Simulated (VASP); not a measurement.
# HCl (I4/mmm) in VASP: single point with PBEsol

Aim: the single point of HCl with PBEsol.

Everything below comes from runs of VASP 6.6.1. Logs are shortened: lines on timing, memory, paths and dates and some standing lists are left out, and cuts for length are marked.

**1. The cell of the first run**

The structure is tetragonal, space group I4/mmm (No. 139). The conventional cell has a = 3.717 Å, b = 3.717 Å, c = 5.913 Å, α = 90.00°, β = 90.00°, γ = 90.00°. H (site symmetry 4/mmm) has 6 Cl at 2.63 to 2.96 Å within 3.5 Å. Within 3.5 Å of Cl (site symmetry 4/mmm) lie 6 H at 2.63 to 2.96 Å.

**2. Single point, PBEsol (strain -0.040 along x and y, +0.080 along z)**

File INCAR:

```
  ALGO = Normal
  EDIFF = 1E-6
  ENCUT = 500
  GGA = PS
  GGA_COMPAT = False
  ISIF = 2
  ISMEAR = 0
  LASPH = True
  LCHARG = False
  LREAL = False
  LWAVE = False
  NBANDS = 11
  NELM = 120
  PREC = Accurate
  SIGMA = 0.15
```

File KPOINTS:

```
k-points
0
Gamma
  16 16 16
```

File POSCAR:

```
HCl
1.0
    0.0000000000      2.6280000000      2.9565000000
    2.6280000000      0.0000000000      2.9565000000
    2.6280000000      2.6280000000      0.0000000000
H Cl
1 1
Direct
    0.0000000000      0.0000000000      0.0000000000
    0.5000000000      0.5000000000      0.5000000000
```

Potentials or basis: VASP PAW PBE potentials, release 64 (H, Cl).

Started as:

```console
$ cat potpaw_PBE.64/H/POTCAR potpaw_PBE.64/Cl/POTCAR > POTCAR
$ mpirun -np 1 vasp_std > vasp.out
```

OUTCAR:

```text
EDIFF = 1E-6
   ENCUT = 500
   GGA = PS
   ISIF = 2
   ISMEAR = 0
   LASPH = True
   LREAL = False
   NELM = 120
   PREC = Accurate

 ion  position               nearest neighbor table
   1  0.000  0.000  0.000-
   2  0.500  0.500  0.500-

  LATTYP: Found a body centered tetragonal cell.
 ALAT       =     3.7165532419
 C/A-ratio  =     1.5909902577

  Lattice vectors:

 A1 = (  -2.6280000000,   0.0000000000,   2.9565000000)
 A2 = (   2.6280000000,   0.0000000000,   2.9565000000)
 A3 = (   0.0000000000,   2.6280000000,  -2.9565000000)

Analysis of symmetry for initial positions (statically):
=====================================================================
 Subroutine PRICEL returns:
 Original cell was already a primitive cell.

 Routine SETGRP: Setting up the symmetry group for a
 body centered tetragonal supercell.

 Subroutine GETGRP returns: Found 16 space group operations
 (whereof 16 operations were pure point group operations)
 out of a pool of 16 trial point group operations.

The static configuration has the point symmetry D_4h.

Analysis of symmetry for dynamics (positions and initial velocities):
=====================================================================
 Subroutine PRICEL returns:
 Original cell was already a primitive cell.

 Routine SETGRP: Setting up the symmetry group for a
 body centered tetragonal supercell.

 Subroutine GETGRP returns: Found 16 space group operations
 (whereof 16 operations were pure point group operations)
 out of a pool of 16 trial point group operations.

The dynamic configuration has the point symmetry D_4h.

 Subroutine INISYM returns: Found 16 space group operations
 (whereof 16 operations are pure point group operations),
 and found     1 'primitive' translations

----------------------------------------------------------------------------------------

                                     Primitive cell

  volume of cell :      40.8374

  direct lattice vectors                    reciprocal lattice vectors
     0.000000000  2.628000000  2.956500000    -0.190258752  0.190258752  0.169118891
     2.628000000  0.000000000  2.956500000     0.190258752 -0.190258752  0.169118891
     2.628000000  2.628000000  0.000000000     0.190258752  0.190258752 -0.169118891

  length of vectors
     3.955663819  3.955663819  3.716553242     0.317801801  0.317801801  0.317801801

  position of ions in fractional coordinates (direct lattice)
     0.000000000  0.000000000  0.000000000
     0.500000000  0.500000000  0.500000000

  ion indices of the primitive-cell ions
   primitive index   ion index
                 1           1
                 2           2

----------------------------------------------------------------------------------------

 KPOINTS: k-points

Automatic generation of k-mesh.
 Grid dimensions read from file:
 generate k-points for:   16   16   16

 Generating k-lattice:

  Cartesian coordinates                     Fractional coordinates (reciprocal lattice)
    -0.011891172  0.011891172  0.010569931     0.062500000  0.000000000  0.000000000
     0.011891172 -0.011891172  0.010569931     0.000000000  0.062500000  0.000000000
     0.011891172  0.011891172 -0.010569931     0.000000000  0.000000000  0.062500000

  Length of vectors
     0.019862613  0.019862613  0.019862613

  Shift w.r.t. Gamma in fractional coordinates (k-lattice)
     0.000000000  0.000000000  0.000000000

 Subroutine IBZKPT returns following result:
 ===========================================

 Found    349 irreducible k-points:

 Following reciprocal coordinates:
            Coordinates               Weight
  0.000000  0.000000  0.000000      1.000000
  0.062500  0.000000  0.000000      8.000000
  0.125000  0.000000  0.000000      8.000000
  0.187500  0.000000  0.000000      8.000000
  0.250000  0.000000  0.000000      8.000000
  0.312500  0.000000  0.000000      8.000000
[... 16 lines left out ...]
 -0.125000  0.062500  0.000000      8.000000
 -0.062500  0.062500  0.000000      4.000000
 [... further k-points ...]
   k-points           NKPTS =    349   k-points in BZ     NKDIM =    349   number of bands    NBANDS=     11
   number of dos      NEDOS =    301   number of ions     NIONS =      2
   total plane-waves  NPLWV =  25200
   dimension x,y,z NGX =    30 NGY =   30 NGZ =   28
   dimension x,y,z NGXF=    60 NGYF=   60 NGZF=   56
   ions per type =               1   1
   NGX,Y,Z   is equivalent  to a cutoff of  12.61, 12.61, 12.52 a.u.
   NGXF,Y,Z  is equivalent  to a cutoff of  25.22, 25.22, 25.05 a.u.
 SYSTEM =  unknown system
   PREC   = accura    normal or accurate (medium, high low for compatibility)
   ISTART =      0    job   : 0-new  1-cont  2-samecut
   ICHARG =      2    charge: 1-file 2-atom 10-const
   ISPIN  =      1    spin polarized calculation?
   LNONCOLLINEAR =      F non collinear calculations
   LSORBIT =      F    spin-orbit coupling
   LASPH  =      T    aspherical Exc in radial PAW
   ENCUT  =  500.0 eV  36.75 Ry    6.06 a.u.   7.21  7.21  6.78*2*pi/ulx,y,z
   NELM   =    120;   NELMIN=  2; NELMDL= -5     # of ELM steps
   EDIFF  = 0.1E-05   stopping-criterion for ELM
   LREAL  =      F    real-space projection
   EDIFFG = 0.1E-04   stopping-criterion for IOM
   NSW    =      0    number of steps for IOM
   IBRION =     -1    ionic relax: 0-MD 1-quasi-New 2-CG
   NFREE  =      0    steps in history (QN), initial steepest desc. (CG)
   ISIF   =      2    stress and relaxation
   ISYM   =      2    0-nonsym 1-usesym 2-fastsym
   POTIM  = 0.5000    time-step for ionic-motion
   TEBEG  =    0.0;   TEEND  =   0.0 temperature during run
   PSTRESS=    0.0 pullay stress
   NELECT =       8.0000    total number of electrons
   NUPDOWN=      -1.0000    fix difference up-down
   EMIN   =  10.00;   EMAX   =-10.00  energy-range for DOS
   EFERMI =   0.00;   METHOD = LEGACY
   ISMEAR =     0;   SIGMA  =   0.15  broadening in eV -4-tet -1-fermi 0-gaus
   EFERMI_NEDOS =   21; number of points for ismear=-14 and -15
   IALGO  =     38    algorithm
   IMIX   =      4    mixing-type and parameters
     AMIX     =   0.40;   BMIX     =  1.00
     AMIX_MAG =   1.60;   BMIX_MAG =  1.00
  volume/ion in A,a.u.               =      20.42       137.79
  Fermi-wavevector in a.u.,A,eV,Ry     =   0.950792  1.796735 12.299728  0.904004
  Thomas-Fermi vector in A             =   2.079201
   LORBIT       =      0    0 simple, 1 ext, 2 COOP (PROOUT), +10 PAW based schemes
   GGA     = PS    functional components
   LHFCALC =     F    Hartree Fock is set to
   AEXX    =    0.0000 exact exchange contribution
   IVDW    =     0    specifies the selected vdW correction
   LEPSILON=     F    determine dielectric tensor
   LRPA    =     F    only Hartree local field effects (RPA)
 non-spin polarized calculation
 Gauss-broadening in eV      SIGMA  =   0.15
  energy-cutoff  :      500.00
  volume of cell :       40.84
 maximum number of plane-waves:      1055
 NGX is ok and might be reduce to    30

 number of electron       8.0000001 magnetization

 Free energy of the ion-electron system (eV)
  ---------------------------------------------------
  ext. energy  EPLUGINS =         0.00000000
  ---------------------------------------------------
  free energy    TOTEN  =        -3.11079129 eV

  energy without entropy =       -3.10785809  energy(sigma->0) =       -3.10932469

 E-fermi :  -2.1312     XC(G=0):  -7.8080

 val. band max:       -2.1355385061   @ k =   0.4375   0.0000   0.4375
 cond. band min:      -2.1173613654   @ k =  -0.4375   0.0625   0.5000
 fundamental gap:      0.0181771407
 Fermi energy:        -2.1312444246

 k-point     1 :       0.0000    0.0000    0.0000
  band No.  band energies     occupation
      1     -15.3298      2.00000
      2      -2.3400      1.95099
      3      -2.3400      1.95099
      4      -2.3351      1.94537
      5      -2.2058      1.51782
      6       8.6838      0.00000
      7       9.8014      0.00000
      8      10.7176      0.00000
      9      10.7176      0.00000
     10      12.6407      0.00000
     11      13.0625      0.00000

 k-point     2 :       0.0625    0.0000    0.0000
  band No.  band energies     occupation
      1     -15.3159      2.00000
      2      -2.8730      2.00000
      3      -2.3417      1.95281
      4      -2.2417      1.70245
      5      -1.7959      0.00157
      6       8.6054      0.00000
      7       9.7930      0.00000
      8      10.5103      0.00000
      9      10.7666      0.00000
     10      12.2780      0.00000
     11      13.0051      0.00000

 k-point     3 :       0.1250    0.0000    0.0000
  band No.  band energies     occupation
      1     -15.2758      2.00000
      2      -3.4122      2.00000
      3      -2.3464      1.95750
      4      -2.2788      1.83574
      5      -1.3039      0.00000
      6       8.2919      0.00000
      7       9.7293      0.00000
      8      10.2796      0.00000
      9      10.8664      0.00000
     10      11.8627      0.00000
     11      12.3483      0.00000

 k-point     4 :       0.1875    0.0000    0.0000
  band No.  band energies     occupation
      1     -15.2145      2.00000
      2      -3.9262      2.00000
      3      -2.3532      1.96360
      4      -2.3341      1.94420
      5      -0.8600      0.00000
      6       7.7236      0.00000
      7       9.6698      0.00000
      8      10.1546      0.00000
      9      10.7949      0.00000
     10      11.8548      0.00000
     11      12.0649      0.00000

 k-point     5 :       0.2500    0.0000    0.0000
  band No.  band energies     occupation
      1     -15.1401      2.00000
      2      -4.3917      2.00000
      3      -2.3980      1.98809
      4      -2.3608      1.96954
      5      -0.4762      0.00000
      6       7.0822      0.00000
      7       9.4273      0.00000
      8      10.2910      0.00000
      9      10.4204      0.00000
     10      12.2976      0.00000
     11      12.3281      0.00000
[... 211 lines left out ...]
 k-point    21 :      -0.2500    0.0625    0.0000
  band No.  band energies     occupation
      1     -15.0946      2.00000
      2      -4.6550      2.00000
      3      -2.4593      1.99802
      4      -2.3322      1.94185
      5      -0.2274      0.00000
      6       6.9743      0.00000
      7       9.0395      0.00000
      8      10.1703      0.00000
      9      10.3529      0.00000
     10      12.1601      0.00000
     11      13.0999      0.00000

 k-point    22 :      -0.1875    0.0625    0.0000
  band No.  band energies     occupation
      1     -15.1703      2.00000
      2      -4.2544      2.00000
      3      -2.3812      1.98153
      4      -2.3247      1.93179
      5      -0.5565      0.00000
      6       7.6342      0.00000
      7       9.2715      0.00000
      8      10.1075      0.00000
      9      10.6494      0.00000
     10      11.6735      0.00000
     11      12.4220      0.00000

 k-point    23 :      -0.1250    0.0625    0.0000
  band No.  band energies     occupation
      1     -15.2382      2.00000
      2      -3.7995      2.00000
      3      -2.3237      1.93043
      4      -2.3066      1.90166
      5      -0.9509      0.00000
      6       8.2746      0.00000
      7       9.4707      0.00000
      8      10.0434      0.00000
      9      10.9835      0.00000
     10      11.5912      0.00000
     11      12.0620      0.00000

 k-point    24 :      -0.0625    0.0625    0.0000
  band No.  band energies     occupation
      1     -15.2889      2.00000
      2      -3.3208      2.00000
      3      -2.3297      1.93864
      4      -2.2486      1.73126
      5      -1.3887      0.00000
      6       8.6041      0.00000
      7       9.9114      0.00000
      8       9.9525      0.00000
      9      10.8613      0.00000
     10      12.1068      0.00000
     11      12.2154      0.00000

 [... further k-points ...]
[... 5 lines left out ...]
  --------------------------------------------------------------------------------------
  -------------------------------------------------------------------------------------
  Total       -3.2946118     -3.2946118     -1.3922974      0.0000000      0.0000000      0.0000000
  in kB     -129.2576432   -129.2576432    -54.6240621      0.0000000      0.0000000      0.0000000
  external PRESSURE =    -104.3797828 kB  Pullay stress =       0.0000000 kB

 VOLUME and BASIS-vectors are now :
 -----------------------------------------------------------------------------
  energy-cutoff  :      500.00
  volume of cell :       40.84
      direct lattice vectors                 reciprocal lattice vectors
     0.000000000  2.628000000  2.956500000    -0.190258752  0.190258752  0.169118891
     2.628000000  0.000000000  2.956500000     0.190258752 -0.190258752  0.169118891
     2.628000000  2.628000000  0.000000000     0.190258752  0.190258752 -0.169118891

 POSITION                                       TOTAL-FORCE (eV/Angst)
 -----------------------------------------------------------------------------------
      0.00000      0.00000      0.00000         0.000000     -0.000000      0.000000
      2.62800      2.62800      2.95650        -0.000000      0.000000     -0.000000
 -----------------------------------------------------------------------------------
    total drift:                                0.000000     -0.000000      0.000000

  FREE ENERGIE OF THE ION-ELECTRON SYSTEM (eV)
  ---------------------------------------------------
  free  energy   TOTEN  =        -3.1107912937 eV

  energy  without entropy=       -3.1078580889  energy(sigma->0) =       -3.10932469
```

Run time: 3 min. Hardware: 1 thread of Intel Xeon 8481C, shared host; peak memory 0.26 GiB.

Results:

```yaml
Free_energy: -3.1108 eV
Pressure: -10.4 GPa
Band_gap_on_the_k_mesh: zero (bands 4 and 5 overlap by 0.16 eV)
```

Caveat: the cell differs from its parent crystal (strain -0.040 along x and y, +0.080 along z); the stress differs along the axes, from -13 to -5 GPa; the nearest neighbours stand farther apart than a usual bond; semilocal functionals underestimate gaps, and a narrow one can read as zero; the PAW data sets were made with another functional, which shifts forces and pressure a little.
